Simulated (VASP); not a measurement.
# LiF (Fm-3m) in VASP: further runs

Runs on LiF. Level: PBE. Tasks: single point.

Program: VASP 6.6.1. These are calculated values, not measurements. Logs are shortened: lines on timing, memory, paths and dates and some standing lists are left out, and cuts for length are marked.

## Step 1: The cell of the first run

It takes space group Fm-3m (No. 225, cubic). The conventional cell has a = 4.026 Å, b = 4.026 Å, c = 4.026 Å, α = 90.00°, β = 90.00°, γ = 90.00°. Within 2.7 Å of Li (site symmetry m-3m) lie 6 F at 2.01 Å. Within 2.7 Å of F (site symmetry m-3m) lie 6 Li at 2.01 Å.

## Step 2: Single point, PBE (8.16 Å³/atom)

INCAR

```
SYSTEM = LiF
ALGO = Normal
EDIFF = 1E-6
ENCUT = 750
GGA = PE
GGA_COMPAT = .False.
ISIF = 2
ISMEAR = 0
LASPH = .True.
LCHARG = .False.
LREAL = .False.
LWAVE = .False.
NBANDS = 12
NELM = 120
PREC = Accurate
SIGMA = 0.02
```

KPOINTS

```
k-points
0
Gamma
  10 10 10
  0 0 0
```

POSCAR

```
LiF
1.0
    0.0000000000      2.0132221584      2.0132221584
    2.0132221584      0.0000000000      2.0132221584
    2.0132221584      2.0132221584      0.0000000000
Li F
1 1
Direct
    0.0000000000      0.0000000000      0.0000000000
    0.5000000000      0.5000000000      0.5000000000
```

Potentials or basis: VASP PAW PBE potentials, release 64 (Li_sv, F).

Run with:

```console
$ cat potpaw_PBE.64/Li_sv/POTCAR potpaw_PBE.64/F/POTCAR > POTCAR
$ mpirun -np 1 vasp_std > vasp.out
```

OUTCAR:

```text
SYSTEM = LiF
   EDIFF = 1E-6
   ENCUT = 750
   GGA = PE
   ISIF = 2
   ISMEAR = 0
   LASPH = .True.
   LREAL = .False.
   NELM = 120
   PREC = Accurate

 ion  position               nearest neighbor table
   1  0.000  0.000  0.000-   2 2.01   2 2.01   2 2.01   2 2.01   2 2.01   2 2.01
   2  0.500  0.500  0.500-   1 2.01   1 2.01   1 2.01   1 2.01   1 2.01   1 2.01

  LATTYP: Found a face centered cubic cell.
 ALAT       =     4.0264443168

  Lattice vectors:

 A1 = (   0.0000000000,   2.0132221584,   2.0132221584)
 A2 = (   2.0132221584,   0.0000000000,   2.0132221584)
 A3 = (   2.0132221584,   2.0132221584,   0.0000000000)

Analysis of symmetry for initial positions (statically):
=====================================================================
 Subroutine PRICEL returns:
 Original cell was already a primitive cell.

 Routine SETGRP: Setting up the symmetry group for a
 face centered cubic supercell.

 Subroutine GETGRP returns: Found 48 space group operations
 (whereof 48 operations were pure point group operations)
 out of a pool of 48 trial point group operations.

The static configuration has the point symmetry O_h .

Analysis of symmetry for dynamics (positions and initial velocities):
=====================================================================
 Subroutine PRICEL returns:
 Original cell was already a primitive cell.

 Routine SETGRP: Setting up the symmetry group for a
 face centered cubic supercell.

 Subroutine GETGRP returns: Found 48 space group operations
 (whereof 48 operations were pure point group operations)
 out of a pool of 48 trial point group operations.

The dynamic configuration has the point symmetry O_h .

 Subroutine INISYM returns: Found 48 space group operations
 (whereof 48 operations are pure point group operations),
 and found     1 'primitive' translations

----------------------------------------------------------------------------------------

                                     Primitive cell

  volume of cell :      16.3194

  direct lattice vectors                    reciprocal lattice vectors
     0.000000000  2.013222158  2.013222158    -0.248358085  0.248358085  0.248358085
     2.013222158  0.000000000  2.013222158     0.248358085 -0.248358085  0.248358085
     2.013222158  2.013222158  0.000000000     0.248358085  0.248358085 -0.248358085

  length of vectors
     2.847126080  2.847126080  2.847126080     0.430168822  0.430168822  0.430168822

  position of ions in fractional coordinates (direct lattice)
     0.000000000  0.000000000  0.000000000
     0.500000000  0.500000000  0.500000000

  ion indices of the primitive-cell ions
   primitive index   ion index
                 1           1
                 2           2

----------------------------------------------------------------------------------------

 KPOINTS: k-points

Automatic generation of k-mesh.
 Grid dimensions read from file:
 generate k-points for:   10   10   10

 Generating k-lattice:

  Cartesian coordinates                     Fractional coordinates (reciprocal lattice)
    -0.024835809  0.024835809  0.024835809     0.100000000  0.000000000  0.000000000
     0.024835809 -0.024835809  0.024835809     0.000000000  0.100000000  0.000000000
     0.024835809  0.024835809 -0.024835809     0.000000000  0.000000000  0.100000000

  Length of vectors
     0.043016882  0.043016882  0.043016882

  Shift w.r.t. Gamma in fractional coordinates (k-lattice)
     0.000000000  0.000000000  0.000000000

 Subroutine IBZKPT returns following result:
 ===========================================

 Found     47 irreducible k-points:

 Following reciprocal coordinates:
            Coordinates               Weight
  0.000000  0.000000  0.000000      1.000000
  0.100000  0.000000  0.000000      8.000000
  0.200000  0.000000  0.000000      8.000000
  0.300000  0.000000  0.000000      8.000000
  0.400000  0.000000  0.000000      8.000000
  0.500000  0.000000  0.000000      4.000000
[... 16 lines left out ...]
  0.300000  0.300000  0.000000      6.000000
  0.400000  0.300000  0.000000     24.000000
 [... further k-points ...]
   k-points           NKPTS =     47   k-points in BZ     NKDIM =     47   number of bands    NBANDS=     12
   number of dos      NEDOS =    301   number of ions     NIONS =      2
   total plane-waves  NPLWV =  21952
   dimension x,y,z NGX =    28 NGY =   28 NGZ =   28
   dimension x,y,z NGXF=    56 NGYF=   56 NGZF=   56
   ions per type =               1   1
   NGX,Y,Z   is equivalent  to a cutoff of  16.35, 16.35, 16.35 a.u.
   NGXF,Y,Z  is equivalent  to a cutoff of  32.70, 32.70, 32.70 a.u.
 SYSTEM =  LiF
   PREC   = accura    normal or accurate (medium, high low for compatibility)
   ISTART =      0    job   : 0-new  1-cont  2-samecut
   ICHARG =      2    charge: 1-file 2-atom 10-const
   ISPIN  =      1    spin polarized calculation?
   LNONCOLLINEAR =      F non collinear calculations
   LSORBIT =      F    spin-orbit coupling
   LASPH  =      T    aspherical Exc in radial PAW
   ENCUT  =  750.0 eV  55.12 Ry    7.42 a.u.   6.36  6.36  6.36*2*pi/ulx,y,z
   NELM   =    120;   NELMIN=  2; NELMDL= -5     # of ELM steps
   EDIFF  = 0.1E-05   stopping-criterion for ELM
   LREAL  =      F    real-space projection
   EDIFFG = 0.1E-04   stopping-criterion for IOM
   NSW    =      0    number of steps for IOM
   IBRION =     -1    ionic relax: 0-MD 1-quasi-New 2-CG
   NFREE  =      0    steps in history (QN), initial steepest desc. (CG)
   ISIF   =      2    stress and relaxation
   ISYM   =      2    0-nonsym 1-usesym 2-fastsym
   POTIM  = 0.5000    time-step for ionic-motion
   TEBEG  =    0.0;   TEEND  =   0.0 temperature during run
   PSTRESS=    0.0 pullay stress
   NELECT =      10.0000    total number of electrons
   NUPDOWN=      -1.0000    fix difference up-down
   EMIN   =  10.00;   EMAX   =-10.00  energy-range for DOS
   EFERMI =   0.00;   METHOD = LEGACY
   ISMEAR =     0;   SIGMA  =   0.02  broadening in eV -4-tet -1-fermi 0-gaus
   EFERMI_NEDOS =   21; number of points for ismear=-14 and -15
   IALGO  =     38    algorithm
   IMIX   =      4    mixing-type and parameters
     AMIX     =   0.40;   BMIX     =  1.00
     AMIX_MAG =   1.60;   BMIX_MAG =  1.00
  volume/ion in A,a.u.               =       8.16        55.06
  Fermi-wavevector in a.u.,A,eV,Ry     =   1.390507  2.627677 26.306991  1.933509
  Thomas-Fermi vector in A             =   2.514435
   LORBIT       =      0    0 simple, 1 ext, 2 COOP (PROOUT), +10 PAW based schemes
   GGA     = PE    functional components
   LHFCALC =     F    Hartree Fock is set to
   AEXX    =    0.0000 exact exchange contribution
   IVDW    =     0    specifies the selected vdW correction
   LEPSILON=     F    determine dielectric tensor
   LRPA    =     F    only Hartree local field effects (RPA)
 non-spin polarized calculation
 Gauss-broadening in eV      SIGMA  =   0.02
  energy-cutoff  :      750.00
  volume of cell :       16.32
 maximum number of plane-waves:       778
 NGX is ok and might be reduce to    28

 number of electron      10.0000002 magnetization

 Free energy of the ion-electron system (eV)
  ---------------------------------------------------
  ext. energy  EPLUGINS =         0.00000000
  ---------------------------------------------------
  free energy    TOTEN  =        -9.64232136 eV

  energy without entropy =       -9.64232136  energy(sigma->0) =       -9.64232136

 E-fermi :  -0.8251     XC(G=0):  -9.9902

 val. band max:       -1.0219494035   @ k =   0.0000   0.0000   0.0000
 cond. band min:       8.0660453358   @ k =   0.0000   0.0000   0.0000
 fundamental gap:      9.0879947392
 Fermi energy:        -0.8251221640

 k-point     1 :       0.0000    0.0000    0.0000
  band No.  band energies     occupation
      1     -41.9250      2.00000
      2     -20.9970      2.00000
      3      -1.0219      2.00000
      4      -1.0219      2.00000
      5      -1.0219      2.00000
      6       8.0660      0.00000
      7      22.9657      0.00000
      8      22.9657      0.00000
      9      22.9657      0.00000
     10      23.3199      0.00000
     11      23.3199      0.00000
     12      23.3199      0.00000

 k-point     2 :       0.1000    0.0000    0.0000
  band No.  band energies     occupation
      1     -41.9194      2.00000
      2     -20.9581      2.00000
      3      -1.3106      2.00000
      4      -1.0450      2.00000
      5      -1.0450      2.00000
      6       8.3587      0.00000
      7      20.2747      0.00000
      8      21.7087      0.00000
      9      21.7087      0.00000
     10      24.3670      0.00000
     11      24.3670      0.00000
     12      24.4132      0.00000

 k-point     3 :       0.2000    0.0000    0.0000
  band No.  band energies     occupation
      1     -41.9047      2.00000
      2     -20.8536      2.00000
      3      -2.0022      2.00000
      4      -1.1041      2.00000
      5      -1.1041      2.00000
      6       9.0107      0.00000
      7      17.8036      0.00000
      8      20.2153      0.00000
      9      20.2153      0.00000
     10      25.3808      0.00000
     11      25.7170      0.00000
     12      25.7170      0.00000
[... 286 lines left out ...]
 k-point    23 :       0.3000    0.3000    0.0000
  band No.  band energies     occupation
      1     -41.8757      2.00000
      2     -20.5781      2.00000
      3      -2.9266      2.00000
      4      -1.6850      2.00000
      5      -1.6850      2.00000
      6      11.2418      0.00000
      7      16.9220      0.00000
      8      18.0255      0.00000
      9      19.4063      0.00000
     10      19.4063      0.00000
     11      33.4810      0.00000
     12      33.5889      0.00000

 k-point    24 :       0.4000    0.3000    0.0000
  band No.  band energies     occupation
      1     -41.8648      2.00000
      2     -20.4675      2.00000
      3      -3.3424      2.00000
      4      -1.8953      2.00000
      5      -1.7834      2.00000
      6      12.0656      0.00000
      7      15.7791      0.00000
      8      17.5183      0.00000
      9      19.1558      0.00000
     10      20.2203      0.00000
     11      32.9237      0.00000
     12      33.9167      0.00000

 [... further k-points ...]

------------------------ aborting loop because EDIFF is reached ----------------------------------------

  FORCE on cell =-STRESS in cart. coord.  units (eV):
  Direction    XX          YY          ZZ          XY          YZ          ZX
  --------------------------------------------------------------------------------------
  -------------------------------------------------------------------------------------
  Total        0.1493152      0.1493152      0.1493152      0.0000000      0.0000000     -0.0000000
  in kB       14.6591760     14.6591760     14.6591760      0.0000000      0.0000000     -0.0000000
  external PRESSURE =      14.6591760 kB  Pullay stress =       0.0000000 kB

 VOLUME and BASIS-vectors are now :
 -----------------------------------------------------------------------------
  energy-cutoff  :      750.00
  volume of cell :       16.32
      direct lattice vectors                 reciprocal lattice vectors
     0.000000000  2.013222158  2.013222158    -0.248358085  0.248358085  0.248358085
     2.013222158  0.000000000  2.013222158     0.248358085 -0.248358085  0.248358085
     2.013222158  2.013222158  0.000000000     0.248358085  0.248358085 -0.248358085

 POSITION                                       TOTAL-FORCE (eV/Angst)
 -----------------------------------------------------------------------------------
      0.00000      0.00000      0.00000         0.000000      0.000000      0.000000
      2.01322      2.01322      2.01322        -0.000000     -0.000000     -0.000000
 -----------------------------------------------------------------------------------
    total drift:                                0.000000      0.000000      0.000000

  FREE ENERGIE OF THE ION-ELECTRON SYSTEM (eV)
  ---------------------------------------------------
  free  energy   TOTEN  =        -9.6423213618 eV

  energy  without entropy=       -9.6423213618  energy(sigma->0) =       -9.64232136
```

Wall time 15 s (1 thread of Intel Xeon Platinum 8259CL at 2.50GHz (Skylake/Cascade Lake), shared host); peak memory 0.15 GiB.

Results:

```
Free energy            : -9.6423 eV
Pressure               : 1.5 GPa
Band gap on the k mesh : 9.09 eV
```

A k mesh can miss the band edges. As with any semilocal functional, this PBE gap is likely too small.

## Step 3: Single point, PBE (7.91 Å³/atom)

This run uses another cell than the first one, of 7.91 Å³/atom.

INCAR

```
SYSTEM = LiF
PREC = Accurate
ENCUT = 750
EDIFF = 1E-6
ISMEAR = 0
SIGMA = 0.02
LREAL = .False.
LASPH = .True.
NELM = 120
ALGO = Normal
ISIF = 2
LWAVE = .False.
LCHARG = .False.
GGA = PE
NBANDS = 12
GGA_COMPAT = .False.
```

KPOINTS

```
regular mesh
0
Gamma
  10 10 10
  0 0 0
```

POSCAR

```
LiF
1.0
    0.0000000000      1.9922495691      1.9922495691
    1.9922495691      0.0000000000      1.9922495691
    1.9922495691      1.9922495691      0.0000000000
Li F
1 1
Direct
    0.0000000000      0.0000000000      0.0000000000
    0.5000000000      0.5000000000      0.5000000000
```

Potentials or basis: VASP PAW PBE potentials, release 64 (Li_sv, F).

Run with:

```console
$ cat potpaw_PBE.64/Li_sv/POTCAR potpaw_PBE.64/F/POTCAR > POTCAR
$ mpirun -np 1 vasp_std > vasp.out
```

Run time: 15 s. Hardware: 1 thread of Intel Xeon Platinum 8259CL at 2.50GHz (Skylake/Cascade Lake), shared host; peak memory 0.15 GiB.

It converged, with:

```yaml
Free_energy: -9.6321 eV
Pressure: 4.0 GPa
Band_gap_on_the_k_mesh: 9.37 eV
```

Levels at points of the mesh, in eV from the valence-band top:
| k point | band 1 | band 2 | band 3 | band 4 | band 5 | band 6 | band 7 | band 8 | band 9 | band 10 |
| --- | --- | --- | --- | --- | --- | --- | --- | --- | --- | --- |
| (0.00, 0.00, 0.00) | -40.84 | -20.06 | 0.00 | 0.00 | 0.00 | 9.37 | 24.41 | 24.41 | 24.41 | 24.65 |
| (0.50, 0.00, 0.00) | -40.77 | -19.60 | -2.62 | -0.24 | -0.24 | 10.95 | 17.12 | 19.16 | 19.16 | 30.94 |
| (0.50, 0.50, 0.00) | -40.75 | -19.31 | -3.15 | -1.05 | -1.05 | 15.12 | 16.63 | 17.83 | 20.63 | 20.63 |

Caveat: the cell stands under pressure.

## Step 4: Single point, PBE (7.65 Å³/atom)

This run uses another cell than the first one, of 7.65 Å³/atom.

INCAR

```
SYSTEM = LiF
  PREC = Accurate
  ENCUT = 750
  EDIFF = 1E-6
  ISMEAR = 0
  SIGMA = 0.02
  LREAL = .FALSE.
  LASPH = .TRUE.
  NELM = 120
  ALGO = Normal
  ISIF = 2
  LWAVE = .FALSE.
  LCHARG = .FALSE.
  GGA = PE
  NBANDS = 12
  GGA_COMPAT = .FALSE.
```

KPOINTS

```
regular mesh
0
G
  10 10 10
  0 0 0
```

POSCAR

```
LiF
1.0
    0.0000000000      1.9708258703      1.9708258703
    1.9708258703      0.0000000000      1.9708258703
    1.9708258703      1.9708258703      0.0000000000
Li F
1 1
Direct
    0.0000000000      0.0000000000      0.0000000000
    0.5000000000      0.5000000000      0.5000000000
```

Run with:

```console
$ cat potpaw_PBE.64/Li_sv/POTCAR potpaw_PBE.64/F/POTCAR > POTCAR
$ mpirun -np 1 vasp_std > vasp.out
```

Run time: 15 s. Hardware: 1 thread of Intel Xeon Platinum 8259CL at 2.50GHz (Skylake/Cascade Lake), shared host; peak memory 0.15 GiB.

The run converged. Its results:

- Free energy: -9.6131 eV
- Pressure: 7.0 GPa
- Band gap on the k mesh: 9.68 eV

Levels at points of the mesh, in eV from the valence-band top:
| k point | band 1 | band 2 | band 3 | band 4 | band 5 | band 6 | band 7 | band 8 | band 9 | band 10 |
| --- | --- | --- | --- | --- | --- | --- | --- | --- | --- | --- |
| (0.00, 0.00, 0.00) | -40.77 | -20.16 | 0.00 | 0.00 | 0.00 | 9.68 | 24.84 | 24.84 | 24.84 | 24.98 |
| (0.50, 0.00, 0.00) | -40.70 | -19.67 | -2.72 | -0.25 | -0.25 | 11.13 | 17.52 | 19.43 | 19.43 | 31.54 |
| (0.50, 0.50, 0.00) | -40.68 | -19.36 | -3.29 | -1.10 | -1.10 | 15.44 | 16.78 | 18.24 | 21.02 | 21.02 |

Caveat: the cell stands under pressure. A k mesh can miss the band edges.

## Step 5: Single point, PBE (8.66 Å³/atom)

This run uses another cell than the first one, of 8.66 Å³/atom.

INCAR

```
PREC = Accurate
ENCUT = 750
EDIFF = 1E-6
ISMEAR = 0
SIGMA = 0.02
LREAL = F
LASPH = T
NELM = 120
ALGO = Normal
ISIF = 2
LWAVE = F
LCHARG = F
GGA = PE
NBANDS = 12
GGA_COMPAT = F
```

KPOINTS

```
Automatic mesh
0
Gamma
  10 10 10
```

POSCAR

```
LiF
1.0
    0.0000000000      2.0539042738      2.0539042738
    2.0539042738      0.0000000000      2.0539042738
    2.0539042738      2.0539042738      0.0000000000
Li F
1 1
Direct
    0.0000000000      0.0000000000      0.0000000000
    0.5000000000      0.5000000000      0.5000000000
```

Run with:

```console
$ cat potpaw_PBE.64/Li_sv/POTCAR potpaw_PBE.64/F/POTCAR > POTCAR
$ mpirun -np 1 vasp_std > vasp.out
```

Wall time 14 s (1 thread of Intel Xeon Platinum 8259CL at 2.50GHz (Skylake/Cascade Lake), shared host); peak memory 0.15 GiB.

Results (log left out):

```
Free energy            : -9.6416 eV
Pressure               : -2.5 GPa
Band gap on the k mesh : 8.57 eV
```

Levels at points of the mesh, in eV from the valence-band top:
| k point | band 3 | band 4 | band 5 | band 6 | band 7 | band 8 |
| --- | --- | --- | --- | --- | --- | --- |
| (0.00, 0.00, 0.00) | 0.00 | 0.00 | 0.00 | 8.57 | 23.20 | 23.20 |
| (0.50, 0.00, 0.00) | -2.35 | -0.21 | -0.21 | 10.47 | 16.04 | 18.43 |
| (0.50, 0.50, 0.00) | -2.76 | -0.91 | -0.91 | 14.27 | 16.20 | 16.73 |

## Step 6: Summary

```tsv
cell	gap on the mesh (eV)	pressure (GPa)
a = 2.847 Å, angles 60.0°, 2 atoms	9.09	1.5
a = 2.817 Å, angles 60.0°, 2 atoms	9.37	4.0
a = 2.787 Å, angles 60.0°, 2 atoms	9.68	7.0
a = 2.905 Å, angles 60.0°, 2 atoms	8.57	-2.5
```

Alike in all rows: task single point; level PBE; potentials or basis VASP PAW PBE potentials, release 64 (Li_sv, F); no spin polarisation; k mesh 10 × 10 × 10; cutoff (eV) 750; smearing gaussian 0.02 eV.

Caveats: the cell stands under pressure (at least some runs).

Total energies depend on the potentials used, so only differences within one code and one set of settings carry meaning.
